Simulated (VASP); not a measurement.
# KI (F-43m) in VASP: single point with HSE06

Aim: the single point of KI with HSE06.

Program: VASP 6.6.1. These are calculated values, not measurements. Logs are shortened: lines on timing, memory, paths and dates and some standing lists are left out, and cuts for length are marked.

## (1) The cell of the first run

The structure is cubic, space group F-43m (No. 216). The conventional cell has a = 7.932 Å, b = 7.932 Å, c = 7.932 Å, α = 90.00°, β = 90.00°, γ = 90.00°. Within 4.5 Å of K (site symmetry -43m) lie 4 I at 3.43 Å. Within 4.5 Å of I (site symmetry -43m) lie 4 K at 3.43 Å.

## (2) Single point, HSE06, non-collinear spin, zero start, spin-orbit coupling

File POSCAR:

```
KI
1.0
    0.0000000000      3.9658927787      3.9658927787
    3.9658927787      0.0000000000      3.9658927787
    3.9658927787      3.9658927787      0.0000000000
K I
1 1
Direct
    0.0000000000      0.0000000000      0.0000000000
    0.2500000000      0.2500000000      0.2500000000
```

File INCAR.step1:

```
SYSTEM = KI
PREC = Accurate
ENCUT = 520
EDIFF = 1E-5
ISMEAR = 0
SIGMA = 0.01
LREAL = .FALSE.
LASPH = .TRUE.
NELM = 150
ALGO = Normal
ISIF = 2
LWAVE = .TRUE.
LCHARG = .FALSE.
MAGMOM = 0 0 0 0 0 0
LORBIT = 11
LSORBIT = .TRUE.
GGA_COMPAT = .FALSE.
LORBMOM = .TRUE.
NBANDS = 28
GGA = PE
KPAR = 2
```

File INCAR.step2:

```
SYSTEM = KI
PREC = Accurate
ENCUT = 520
EDIFF = 1E-7
ISMEAR = 0
SIGMA = 0.01
LREAL = .FALSE.
LASPH = .TRUE.
NELM = 150
ALGO = Normal
ISIF = 2
LWAVE = .FALSE.
LCHARG = .FALSE.
MAGMOM = 0 0 0 0 0 0
LORBIT = 11
LSORBIT = .TRUE.
GGA_COMPAT = .FALSE.
LORBMOM = .TRUE.
GGA = PE
LHFCALC = .TRUE.
HFSCREEN = 0.2079
PRECFOCK = Normal
NBANDS = 28
ISTART = 1
KPAR = 2
```

File KPOINTS:

```
regular mesh
0
G
  4 4 4
  0 0 0
```

Potentials or basis: VASP PAW PBE potentials, release 64 (K_sv, I).

On the command line:

```
$ cat potpaw_PBE.64/K_sv/POTCAR potpaw_PBE.64/I/POTCAR > POTCAR
$ cp INCAR.step1 INCAR
$ mpirun -np 2 vasp_ncl > vasp.out
$ cp INCAR.step2 INCAR
$ mpirun -np 2 vasp_ncl > vasp.out
```

OUTCAR:

```text
SYSTEM = KI
   PREC = Accurate
   ENCUT = 520
   EDIFF = 1E-7
   ISMEAR = 0
   LREAL = .FALSE.
   LASPH = .TRUE.
   NELM = 150
   ISIF = 2
   LORBIT = 11
   LSORBIT = .TRUE.
   GGA = PE
   LHFCALC = .TRUE.
   HFSCREEN = 0.2079
   PRECFOCK = Normal
   ISTART = 1

 ion  position               nearest neighbor table
   1  0.000  0.000  0.000-   2 3.43   2 3.43   2 3.43   2 3.43
   2  0.250  0.250  0.250-   1 3.43   1 3.43   1 3.43   1 3.43

  LATTYP: Found a face centered cubic cell.
 ALAT       =     7.9317855574

  Lattice vectors:

 A1 = (   0.0000000000,   3.9658927787,   3.9658927787)
 A2 = (   3.9658927787,   0.0000000000,   3.9658927787)
 A3 = (   3.9658927787,   3.9658927787,   0.0000000000)

Analysis of symmetry for initial positions (statically):
=====================================================================
 Subroutine PRICEL returns:
 Original cell was already a primitive cell.

 Routine SETGRP: Setting up the symmetry group for a
 face centered cubic supercell.

 Subroutine GETGRP returns: Found 24 space group operations
 (whereof 24 operations were pure point group operations)
 out of a pool of 48 trial point group operations.

The static configuration has the point symmetry T_d .

Analysis of symmetry for dynamics (positions and initial velocities):
=====================================================================
 Subroutine PRICEL returns:
 Original cell was already a primitive cell.

 Routine SETGRP: Setting up the symmetry group for a
 face centered cubic supercell.

 Subroutine GETGRP returns: Found 24 space group operations
 (whereof 24 operations were pure point group operations)
 out of a pool of 48 trial point group operations.

The dynamic configuration has the point symmetry T_d .

Analysis of structural, dynamic, and magnetic symmetry:
=====================================================================
 Subroutine PRICEL returns:
 Original cell was already a primitive cell.

 Routine SETGRP: Setting up the symmetry group for a
 face centered cubic supercell.

 Subroutine GETGRP returns: Found 24 space group operations
 (whereof 24 operations were pure point group operations)
 out of a pool of 48 trial point group operations.

The overall configuration has the point symmetry T_d .

 Subroutine INISYM returns: Found 24 space group operations
[... 478 lines left out ...]
      0.00000      0.00000      0.00000         0.000000     -0.000000      0.000000
      1.98295      1.98295      1.98295        -0.000000      0.000000      0.000000
 -----------------------------------------------------------------------------------
    total drift:                                0.000000      0.000000     -0.000000

  FREE ENERGIE OF THE ION-ELECTRON SYSTEM (eV)
  ---------------------------------------------------
  free  energy   TOTEN  =        -6.3350558139 eV

  energy  without entropy=       -6.3350558139  energy(sigma->0) =       -6.33505581

 orbital moment (x)

 # of ion     p       d       tot
 ----------------------------------------
  1         0.000   0.000   0.000
  2         0.000  -0.000   0.000
 ----------------------------------------
            0.000   0.000   0.000

 orbital moment (y)

 # of ion     p       d       tot
 ----------------------------------------
  1         0.000   0.000   0.000
  2         0.000  -0.000   0.000
 ----------------------------------------
            0.000   0.000   0.000

 orbital moment (z)

 # of ion     p       d       tot
 ----------------------------------------
  1         0.000   0.000   0.000
  2         0.000  -0.000   0.000
 ----------------------------------------
            0.000   0.000   0.000

 Spin-Orbit-Coupling matrix elements

 Ion:    1  E_soc:     -0.0080490
 l=   1
     0.0000000    -0.0013400    -0.0013400
    -0.0013400     0.0000000    -0.0013400
    -0.0013400    -0.0013400     0.0000000
 l=   2
     0.0000000    -0.0000007     0.0000000    -0.0000007    -0.0000008
    -0.0000007     0.0000000    -0.0000006    -0.0000007    -0.0000002
     0.0000000    -0.0000006     0.0000000    -0.0000006     0.0000000
    -0.0000007    -0.0000007    -0.0000006     0.0000000    -0.0000002
    -0.0000008    -0.0000002     0.0000000    -0.0000002     0.0000000
 l=   3
     0.0000000     0.0000000     0.0000000     0.0000000     0.0000000     0.0000000     0.0000000
     0.0000000     0.0000000     0.0000000     0.0000000     0.0000000     0.0000000     0.0000000
     0.0000000     0.0000000     0.0000000     0.0000000     0.0000000     0.0000000     0.0000000
     0.0000000     0.0000000     0.0000000     0.0000000     0.0000000     0.0000000     0.0000000
     0.0000000     0.0000000     0.0000000     0.0000000     0.0000000     0.0000000     0.0000000
     0.0000000     0.0000000     0.0000000     0.0000000     0.0000000     0.0000000     0.0000000
     0.0000000     0.0000000     0.0000000     0.0000000     0.0000000     0.0000000     0.0000000

 Ion:    2  E_soc:     -0.2368133
 l=   1
     0.0000000    -0.0394673    -0.0394673
    -0.0394673     0.0000000    -0.0394673
    -0.0394673    -0.0394673     0.0000000
 l=   2
     0.0000000    -0.0000009     0.0000000    -0.0000009    -0.0000007
    -0.0000009     0.0000000    -0.0000006    -0.0000009    -0.0000002
     0.0000000    -0.0000006     0.0000000    -0.0000006     0.0000000
    -0.0000009    -0.0000009    -0.0000006     0.0000000    -0.0000002
    -0.0000007    -0.0000002     0.0000000    -0.0000002     0.0000000
 l=   3
     0.0000000     0.0000000     0.0000000     0.0000000     0.0000000     0.0000000     0.0000000
     0.0000000     0.0000000     0.0000000     0.0000000     0.0000000     0.0000000     0.0000000
     0.0000000     0.0000000     0.0000000     0.0000000     0.0000000     0.0000000     0.0000000
     0.0000000     0.0000000     0.0000000     0.0000000     0.0000000     0.0000000     0.0000000
     0.0000000     0.0000000     0.0000000     0.0000000     0.0000000     0.0000000     0.0000000
     0.0000000     0.0000000     0.0000000     0.0000000     0.0000000     0.0000000     0.0000000
     0.0000000     0.0000000     0.0000000     0.0000000     0.0000000     0.0000000     0.0000000

 total charge

# of ion       s       p       d       tot
------------------------------------------
    1        1.959   5.625   0.018   7.601
    2        1.490   2.937   0.001   4.427
--------------------------------------------------
tot          3.449   8.562   0.018  12.028

 magnetization (x)

# of ion       s       p       d       tot
------------------------------------------
    1        0.000   0.000  -0.000  -0.000
    2       -0.000  -0.000   0.000  -0.000
--------------------------------------------------
tot         -0.000  -0.000  -0.000  -0.000

 magnetization (y)

# of ion       s       p       d       tot
------------------------------------------
    1        0.000   0.000   0.000   0.000
    2       -0.000   0.000   0.000   0.000
--------------------------------------------------
tot         -0.000   0.000   0.000   0.000

 magnetization (z)

# of ion       s       p       d       tot
------------------------------------------
    1        0.000   0.000   0.000   0.000
    2        0.000   0.000   0.000   0.000
--------------------------------------------------
tot          0.000   0.000   0.000   0.000
```

OSZICAR.step1:

```text
N       E                     dE             d eps       ncg     rms          rms(c)
DAV:   1     0.101939442675E+03    0.10194E+03   -0.59945E+03   560   0.911E+02
DAV:   2     0.409030303189E+01   -0.97849E+02   -0.92593E+02   668   0.226E+02
DAV:   3    -0.538785045650E+01   -0.94782E+01   -0.94395E+01   932   0.586E+01
DAV:   4    -0.568612109115E+01   -0.29827E+00   -0.29762E+00   832   0.108E+01
DAV:   5    -0.569684763050E+01   -0.10727E-01   -0.10726E-01   808   0.142E+00    0.427E+00
DAV:   6    -0.551579294696E+01    0.18105E+00   -0.21298E-01   724   0.241E+00    0.288E+00
DAV:   7    -0.548857376786E+01    0.27219E-01   -0.14884E-01   736   0.171E+00    0.198E+00
DAV:   8    -0.550154968857E+01   -0.12976E-01   -0.32160E-02   784   0.782E-01    0.717E-01
DAV:   9    -0.551040378349E+01   -0.88541E-02   -0.10590E-02   640   0.582E-01    0.280E-01
DAV:  10    -0.551059802414E+01   -0.19424E-03   -0.43183E-04   744   0.135E-01    0.137E-01
DAV:  11    -0.551147166240E+01   -0.87364E-03   -0.26044E-04   640   0.827E-02    0.757E-02
DAV:  12    -0.551232599613E+01   -0.85433E-03   -0.67396E-04   608   0.143E-01    0.171E-02
DAV:  13    -0.551235057181E+01   -0.24576E-04   -0.11791E-05   632   0.228E-02    0.748E-03
DAV:  14    -0.551236316904E+01   -0.12597E-04   -0.12280E-05   524   0.233E-02    0.631E-03
DAV:  15    -0.551236359093E+01   -0.42189E-06   -0.31941E-07   560   0.452E-03
   1 F= -.55123636E+01 E0= -.55123636E+01  d E =-.903759E-18  mag=     0.0000     0.0000     0.0000
```

Wall time 45 min (2 MPI ranks of Intel Xeon Platinum 8488C (Sapphire Rapids), shared host); peak memory 0.7 GiB.

Results:

| Item | Value |
| --- | --- |
| Free energy | -6.3351 eV |
| Pressure | 0.1 GPa |
| Net moment | 0.00 μB per cell |
| Valence electrons inside the program's atomic spheres | K 7.60; I 4.43 |

Moments on the atoms (μB; x, y, z):
```
K   0.00 0.00 0.00
I   0.00 0.00 0.00
```

Caveat: the structure was generated, so it needn't be the stable form of KI; the PAW data sets were made with another functional, which shifts forces and pressure a little.
